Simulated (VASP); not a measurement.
Se:

```
Se
1.0
     4.48000    0.00000    0.00000
    -2.24000    3.87979    0.00000
     0.00000    0.00000    4.99270
Se
3
Cartesian
  0.9793 0.0000 1.6642
  -0.4897 0.8481 3.3285
  1.7503 3.0317 0.0000
```

- Program: VASP 6.6.1
- Task: relaxation of shape and atoms at fixed volume
- Functional: PBE
- Potentials or basis: VASP PAW PBE potentials, release 64 (Se)
- Cutoff: 600 eV
- k mesh: 6 × 6 × 6
- Occupations: gaussian, width 0.02 eV
- Spin: no spin polarisation

At the start: pressure 1.7 GPa; volume 28.93 Å³/atom.

**Question.** How do energy, volume and symmetry change on relaxing?

**Answer.** Over 6 steps the energy falls by 4.3 meV/atom; space group P3_121 (No. 152, to 0.1 Å) before and after.

Step by step:
```csv
step,energy change (eV),largest force (eV/Å),pressure (GPa),volume (Å³)
1,0.0000,0.3406,1.65,86.78
2,-0.0118,0.0616,0.56,86.78
3,-0.0125,0.0226,0.21,86.78
4,-0.0125,0.0157,0.24,86.78
5,-0.0128,0.0089,0.22,86.78
6,-0.0130,0.0043,0.18,86.78
```

Final structure:
```
Se
1.0
     4.45121    0.00000    0.00000
    -2.22560    3.85486    0.00000
     0.00000    0.00000    5.05750
Se
3
Direct
  0.22294 0.00000 0.33333
  0.00000 0.22294 0.66667
  0.77706 0.77706 0.00000
```

The PBE cell relaxation behind this (3 atoms in its input) took 92 s (wall time) on one MPI rank of Intel Xeon Platinum 8488C (Sapphire Rapids). Launch command: `mpirun -np 1 vasp_std > vasp.out`. The host was shared with other jobs.
